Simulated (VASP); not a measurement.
Input of a VASP 6.6.1 run:

Contents of INCAR:

```
PREC     = Accurate       # precision mode
ENCUT    = 520            # plane-wave cutoff, eV
EDIFF    = 1E-6           # SCF threshold, eV
ISMEAR   = -1             # smearing method
SIGMA    = 0.01           # smearing width, eV
LREAL    = Auto         
LASPH    = T              # aspherical terms in the spheres
NELM     = 120            # most SCF steps
ALGO     = Normal         # electronic algorithm
ISIF     = 2              # what is computed and relaxed
LWAVE    = F              # write WAVECAR
LCHARG   = F              # write CHGCAR
GGA      = PE             # functional
NELECT   = 122.0        
NBANDS   = 83             # bands
GGA_COMPAT= F
```

Contents of KPOINTS:

```
Automatic mesh
0
Gamma
  1 1 1
```

POSCAR

```
Si16C15
1.0
   -4.3797050000      4.3797050000     -4.3797050000
    4.3797050000      4.3797050000      4.3797050000
    4.3797050000     -4.3797050000     -4.3797050000
Si C
16 15
Direct
    0.0026496219      0.0020609213      0.7519756326
   -0.0000429702      0.2500859210      0.5012508406
   -0.0000347830      0.5006965129      0.2506364816
    0.0026570236      0.7514327682      0.0025978388
    0.2506770291     -0.0005367449      0.4986767528
    0.2327378440      0.2500636433      0.2506268969
    0.2506863492      0.4981092768      0.0000176133
    0.2532765974      0.7514302437      0.7519790317
    0.5013030718     -0.0184817340      0.2506369531
    0.5012975917      0.2500684580     -0.0179190170
    0.5012961524      0.5006970720      0.7492883182
    0.5012945189      0.7487427693      0.5012535031
    0.7493390908     -0.0005536809     -0.0000048320
    0.7519213385      0.2500847573      0.7492916173
    0.7699180581      0.5187070204      0.5192403026
    0.7519139039      0.7487352220      0.2506183129
    0.0024784160     -0.0006852601     -0.0001415017
    0.0012928347      0.2500809062      0.7506266653
    0.0001227740      0.4981490086      0.4986952897
    0.0012952242      0.7500764755      0.2506298261
    0.2505294687     -0.0006867036      0.7517962230
    0.2532369202      0.2500735150      0.5013977891
    0.2532446413      0.5008308086      0.2506372833
    0.2505464063      0.7512540276     -0.0001290274
    0.5012925091      0.0020276863      0.5013961925
    0.5012926712      0.5008281442      0.0025688802
    0.5013015232      0.7500776870      0.7506245764
    0.7520619327      0.0020236723      0.2506133293
    0.7520653489      0.2500687949      0.0025784811
    0.7493658520      0.4981485135      0.7494458571
    0.7493548584      0.7489086340      0.4986850618
```

Potentials or basis: VASP PAW PBE potentials, release 64 (Si, C).

Launch:

```console
$ cat potpaw_PBE.64/Si/POTCAR potpaw_PBE.64/C/POTCAR > POTCAR
$ mpirun -np 1 vasp_gam > vasp.out
```

Q: What does it give for the largest force?

A: 0.022 eV/Å.

Forces in eV/Å, atoms in the order of the input:
```
Si  -0.005 -0.007 -0.001
Si  -0.002  0.002  0.002
Si  -0.001 -0.003 -0.001
Si  -0.003  0.001  0.007
Si   0.002  0.002 -0.002
Si   0.006 -0.004  0.002
Si   0.006  0.003  0.000
Si   0.004 -0.007  0.007
Si  -0.005 -0.004 -0.004
Si  -0.005  0.006  0.004
Si  -0.003 -0.003 -0.004
Si  -0.003  0.003  0.007
Si   0.005  0.001 -0.003
Si   0.006 -0.006  0.003
Si   0.004  0.002 -0.003
Si   0.006 -0.003  0.006
C   -0.002 -0.003  0.007
C   -0.003  0.006 -0.013
C   -0.011  0.003 -0.004
C   -0.004  0.006 -0.013
C   -0.001 -0.010 -0.001
C    0.005 -0.005 -0.001
C    0.004  0.002  0.009
C    0.002  0.011  0.013
C    0.016  0.004 -0.008
C    0.009  0.003  0.002
C   -0.003  0.005 -0.013
C   -0.002  0.009 -0.004
C   -0.004  0.005 -0.001
C   -0.007 -0.020 -0.008
C   -0.008  0.001  0.013
```

Caveat: the k points lie up to 1.01 Å⁻¹ apart, too coarse for converged energies, forces and pressures; the cell carries a net charge on a neutralising background, which shifts energy and pressure.

The PBE single point behind this (31 atoms in its input) took 64 s on one MPI rank of Intel Xeon 8481C. The host was shared with other jobs.
